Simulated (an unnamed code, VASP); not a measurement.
**One calculation of SrO, two programs**

The input POSCAR:

```
SrO
1.0
    0.0321225000      2.5698000000      2.5698000000
    2.5698000000      0.0321225000      2.5698000000
    2.6019225000      2.6019225000      0.0000000000
Sr O
1 1
Direct
    0.0000000000      0.0000000000      0.0000000000
    0.5000000000      0.5000000000      0.5000000000
```

INCAR.step1

```
PREC = Accurate ; ENCUT = 520
ISMEAR = 0 ; SIGMA = 0.05
LREAL = False ; LASPH = True
NELM = 100 ; NBANDS = 15
GGA = PE ; ALGO = Normal
EDIFF = 1E-4 ; LWAVE = True
LCHARG = False
```

Contents of INCAR.step2:

```
PREC = Accurate ; ENCUT = 520
EDIFF = 1E-7 ; ISMEAR = 0
SIGMA = 0.05 ; LREAL = False
LASPH = True ; NELM = 100
ALGO = Normal ; ISIF = 2
LWAVE = False ; LCHARG = False
METAGGA = R2SCAN ; LMIXTAU = True
NBANDS = 15 ; ISTART = 1
```

File KPOINTS:

```
Automatic mesh
0
Gamma
  8 8 8
```

Input for the unnamed code:

```yaml
crystal:
  lattice:
    - [0.0321225, 2.5698, 2.5698]
    - [2.5698, 0.0321225, 2.5698]
    - [2.6019225, 2.6019225, 0.0]
  atoms:
    - { symbol: Sr, position: [0.0, 0.0, 0.0] }
    - { symbol: O, position: [0.5, 0.5, 0.5] }
basis:
  ecutwfc: 500
kpoints:
  mp_grid: { grid: [8, 8, 8] }
hamiltonian:
  xc: r2scan
scf:
  occupations: { method: gaussian, width: 0.05 }
output:
  forces: true
  stress: true
  eigenvalues: true
```

Change from the starting cell: strain +0.0250 x Voigt [0, 0, 0, 0, 0, 1], atoms carried along.

Alike in both runs: task single point; functional r2SCAN; k mesh 8 × 8 × 8; occupations gaussian, width 0.05 eV; no spin polarisation.

|  | VASP | unnamed code |
| --- | --- | --- |
| version | VASP 6.6.1 | unnamed code |
| potentials or method | VASP PAW PBE potentials, release 64 (Sr_sv, O) | scalar-relativistic, plane waves, PAW |
| plane-wave cutoff (eV) | 520 | 500 |
| valence electrons in the cell | 16 | 16 |

The unnamed code gave:

| Item | Value |
| --- | --- |
| gap on the k mesh at the Fermi level (eV) | 3.76 |
| least direct gap on the mesh (eV) | 3.83 |
| pressure (GPa) | 1.1 |
| traceless stress, the component that is largest in VASP (GPa) | -1.38 |

Q: Which values does VASP return?

A: gap on the k mesh at the Fermi level (eV): 3.71; least direct gap on the mesh (eV): 3.79; pressure (GPa): 1.7; traceless stress, the component that is largest in VASP (GPa): -1.38.

VASP's potentials were made for PBE, not for r2SCAN.

Cost of the runs:

|  | unnamed code | VASP |
| --- | --- | --- |
| wall time | 5 s | not given |
| run on | 1 thread | 1 core |
| processor | Arm Neoverse V2 | AMD EPYC 9R45 (Zen 5) |
| launch command | `dft run input.yaml --threads 1 --pin off --max-ram 2560MiB --backend cpu --events-out ev --progress --plain --runs-dir out` | `mpirun -np 1 vasp_std > vasp.out` |

Each time is that of a single run on a host shared with other jobs, which can slow it. A run may also have computed things that aren't shown. The unnamed code was a development build.
